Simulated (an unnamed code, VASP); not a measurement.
# MnAs: VASP beside the unnamed code

INCAR

```
PREC     = Accurate       # precision mode
ENCUT    = 520            # plane-wave cutoff, eV
EDIFF    = 1E-6           # SCF threshold, eV
ISMEAR   = 0              # smearing method
SIGMA    = 0.05           # smearing width, eV
LREAL    = False          # projectors in reciprocal space
LASPH    = True           # aspherical terms in the spheres
NELM     = 150            # most SCF steps
ALGO     = Normal         # electronic algorithm
ISIF     = 2              # what is computed and relaxed
LWAVE    = False          # write WAVECAR
LCHARG   = False          # write CHGCAR
ISPIN    = 2              # spin polarisation
MAGMOM   = 3.44 0         # initial moments
LORBIT   = 11             # projections on sites
LMAXMIX  = 4              # l up to which the mixer works
GGA      = PS             # functional
NBANDS   = 20             # bands
```

File KPOINTS:

```
regular mesh
0
Gamma
  12 12 12
```

The input POSCAR:

```
MnAs
1.0
    0.0000000000      2.7666422338      2.7666422338
    2.7666422338      0.0000000000      2.7666422338
    2.7666422338      2.7666422338      0.0000000000
Mn As
1 1
Direct
    0.0000000000      0.0000000000      0.0000000000
    0.2500000000      0.2500000000      0.2500000000
```

Input for the unnamed code:

```yaml
crystal:
  lattice:
    - [0.0, 2.7666422338, 2.7666422338]
    - [2.7666422338, 0.0, 2.7666422338]
    - [2.7666422338, 2.7666422338, 0.0]
  atoms:
    - { symbol: Mn, position: [0.0, 0.0, 0.0], spin: 3.44 }
    - { symbol: As, position: [0.25, 0.25, 0.25] }
basis:
  ecutwfc: 420
  ecutrho_ratio: 4
kpoints:
  mp_grid: { grid: [12, 12, 12] }
hamiltonian:
  xc: pbesol
scf:
  occupations: { method: gaussian, width: 0.05 }
output:
  forces: true
  stress: true
  eigenvalues: true
  populations: true
magnetization:
  spin_polarized: true
```

Alike in both runs: task single point; functional PBEsol; k mesh 12 × 12 × 12; occupations gaussian, width 0.05 eV; collinear spin.

```csv
,VASP,unnamed code
version,VASP 6.6.1,unnamed code
potentials or method,"VASP PAW PBE potentials, release 64 (Mn_pv, As)","scalar-relativistic, plane waves, PAW"
plane-wave cutoff (eV),520,420
valence electrons in the cell,18,30
```

VASP gave:

| Property | Result |
| --- | --- |
| pressure (GPa) | -0.7 |
| net moment per atom (μB) | 1.69 |
| size of the moment on the site where the two differ most (μB) | 3.36 |

Q: Which values does the unnamed code return?

A: Pressure (GPa): -0.8; net moment per atom (μB): 1.70; size of the moment on the site where the two differ most (μB): 3.22.

VASP's potentials were made for PBE, not for PBEsol. Site moments also hang on the region over which each program counts them. With one functional, cell and mesh, what is left measures potentials, basis and numerics. VASP's potentials hold 18 valence electrons a cell and the unnamed code's 30, so a difference there can come from the potentials and not from the codes.
